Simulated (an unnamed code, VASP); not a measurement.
**Two plane-wave programs on Al3BN2**

Contents of INCAR:

```
SYSTEM = Al3BN2
  PREC = Accurate
  ENCUT = 600
  EDIFF = 1E-6
  ISMEAR = 0
  SIGMA = 0.1
  LREAL = .False.
  LASPH = .True.
  NELM = 100
  ALGO = Normal
  ISIF = 3
  LWAVE = .False.
  LCHARG = .False.
  GGA = PE
  IBRION = 2
  NSW = 100
  EDIFFG = -0.01
```

KPOINTS

```
regular mesh
0
Gamma
  10 10 10
  0 0 0
```

File POSCAR:

```
Al3BN2
1.0
   -2.7063638968      2.7063638968      3.1839288758
    2.7063638968     -2.7063638968      3.1839288758
    2.7063638968      2.7063638968     -3.1839288758
Al B N
3 1 2
Direct
    0.5000000000      0.0000000000      0.5000000000
    0.0000000000      0.5000000000      0.5000000000
    0.0000000000      0.0000000000      0.0000000000
    0.5000000000      0.5000000000      0.0000000000
    0.2902465144      0.2902465144      0.0000000000
    0.7097534856      0.7097534856      0.0000000000
```

Input for the unnamed code:

```yaml
crystal:
  lattice:
    - [-2.7063638968, 2.7063638968, 3.1839288758]
    - [2.7063638968, -2.7063638968, 3.1839288758]
    - [2.7063638968, 2.7063638968, -3.1839288758]
  atoms:
    - { symbol: Al, position: [0.5, 0.0, 0.5] }
    - { symbol: Al, position: [0.0, 0.5, 0.5] }
    - { symbol: Al, position: [0.0, 0.0, 0.0] }
    - { symbol: B, position: [0.5, 0.5, 0.0] }
    - { symbol: "N", position: [0.2902465144, 0.2902465144, 0.0] }
    - { symbol: "N", position: [0.7097534856, 0.7097534856, 0.0] }
basis:
  ecutwfc: 420
kpoints:
  mp_grid: { grid: [10, 10, 10] }
hamiltonian:
  xc: pbe
scf:
  occupations: { method: gaussian, width: 0.1 }
output:
  forces: true
  stress: true
  eigenvalues: true
relax:
  adjacent_minimum: "off"
  f_tol: 0.01
  max_steps: 80
  cell: { stress_tol: 0.05 }
```

Alike in both runs: task relaxation of cell and atoms; functional PBE; k mesh 10 × 10 × 10; occupations gaussian, width 0.1 eV; no spin polarisation.

```csv
,VASP,unnamed code
version,VASP 6.6.1,unnamed code
potentials or method,"VASP PAW PBE potentials, release 64 (Al, B, N)","scalar-relativistic, plane waves, PAW"
plane-wave cutoff (eV),600,420
valence electrons in the cell,22,22
```

The unnamed code gave:

```
gap on the k mesh at the Fermi level, each at its own relaxed structure (eV)  : none
relaxed volume (Å³/atom)                                                      : 15.66
relaxed length of the cell vector where the two differ most in proportion (Å) : 4.988
```

Q: Which values does VASP return?

A: gap on the k mesh at the Fermi level, each at its own relaxed structure (eV): none; relaxed volume (Å³/atom): 15.63; relaxed length of the cell vector where the two differ most in proportion (Å): 4.986.

A gap of «none» marks a metal or a gap that the smearing closes.

Run times:

|  | unnamed code | VASP |
| --- | --- | --- |
| wall time | 66 s | not given |
| run on | 1 thread | 1 core |
| processor | Intel Xeon at 2.7 GHz | Intel Xeon Platinum 8488C (Sapphire Rapids) |
| launch command | `dft run input.yaml --threads 1 --pin off --max-ram 2560MiB --backend cpu --events-out ev --progress --plain --runs-dir out` | `mpirun -np 1 vasp_std > vasp.out` |

Each time is that of a single run on a host shared with other jobs, which can slow it. The unnamed code's time covers its whole relaxation, of 6 steps. The unnamed code was a development build. These times show the scale of the cost.
